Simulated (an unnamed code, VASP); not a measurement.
## One calculation of MgZrH4, two programs

```xyz
6
Lattice="0.0000 3.0356 3.0356 3.0356 0.0000 3.0356 3.0356 3.0356 0.0000" Properties=species:S:1:pos:R:3 pbc="T T T"
Mg    4.5534    4.5534    4.5534
Zr    0.0000    0.0000    0.0000
H     2.2317    3.8395    3.8395
H     2.2317    2.2317    2.2317
H     3.8395    2.2317    3.8395
H     3.8395    3.8395    2.2317
```

Change from the starting cell: species swapped into the YbCu4Ag type (F-43m, No. 216).

Alike in both runs: functional PBE; k mesh 3 × 3 × 3; occupations gaussian, width 0.15 eV; no spin polarisation.

The unnamed code relaxed the structure, and its values are those at the end. VASP's run is a single point on that final structure, the one shown.

```csv
,VASP,unnamed code
version,VASP 6.6.1,unnamed code
potentials or method,"VASP PAW PBE potentials, release 64 (Mg, Zr_sv, H)","scalar-relativistic, plane waves, PAW"
plane-wave cutoff (eV),600,420
valence electrons in the cell,18,26
```

```tsv
	VASP	unnamed code	unnamed code less VASP
gap on the k mesh at the Fermi level (eV)	none	none	-
pressure (GPa)	-0.7	-0.7	+0.02
rms of the force components (eV/Å)	0.005	0.006	+0.0005
```

A gap of «none» marks a metal or a gap that the smearing closes. With one functional, cell and mesh, what is left measures potentials, basis and numerics. VASP's potentials hold 18 valence electrons a cell and the unnamed code's 26, so a difference there can come from the potentials and not from the codes.

The k mesh is coarse, so the values compare programs but aren't converged.

Run times:

|  | unnamed code | VASP |
| --- | --- | --- |
| wall time | 1.9 s | not given |
| run on | 1 thread | 1 core |
| processor | Intel Xeon 6975P-C (Granite Rapids) | AMD EPYC 7R13 (Zen 3) |
| launch command | `dft run input.yaml --threads 1 --pin off --max-ram 2560MiB --backend cpu --events-out ev --progress --plain --runs-dir out` | `mpirun -np 1 vasp_std > vasp.out` |

Each run was timed once on a shared host, so it is rough. The unnamed code's time covers its whole relaxation, of 4 steps. The unnamed code was a development build.
